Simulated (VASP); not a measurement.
Crystal: MnO.

```
CELL_PARAMETERS angstrom
3.37170 0.00000 0.00000
-1.68585 2.91998 0.00000
0.00000 0.00000 5.38550
ATOMIC_POSITIONS crystal
Mn 0.33333 0.66667 0.01096
Mn 0.66667 0.33333 0.51096
O 0.33333 0.66667 0.37547
O 0.66667 0.33333 0.87547
```

Program: VASP 6.6.1. Alike in all runs: task single point; potentials or basis VASP PAW PBE potentials, release 64 (Mn_pv, O); no spin polarisation; cell as given; k mesh 9 × 9 × 5; cutoff (eV) 520; smearing fermi-dirac 0.05 eV.

Q: Order these runs on this cell by their pressure, lowest first.
A. level PBE+U; U Mn d U = 4.0 eV
B. level PBE
C. level r2SCAN

A: C (-31.1 GPa), B (-28.7 GPa), A (-19.3 GPa).

Caveats: the run has no spin polarisation; the stress differs along the axes, from -24 to -10 GPa (at least some runs); U without spin polarisation on a metal has little footing (at least some runs); the stress differs along the axes, from -34 to -25 GPa (at least some runs); the PAW data sets were made with another functional, which shifts forces and pressure a little (at least some runs); the stress differs along the axes, from -31 to -24 GPa (at least some runs).

Wall time of the runs with 4 atoms in the input: PBE single point, 22 s; PBE+U single point, 32 s; r2SCAN single point, 89 s. They ran on one MPI rank of Intel Xeon 6975P-C (Granite Rapids). Launch command: `mpirun -np 1 vasp_std > vasp.out`. Each time covers all that its run computed. The hosts were shared with other jobs.
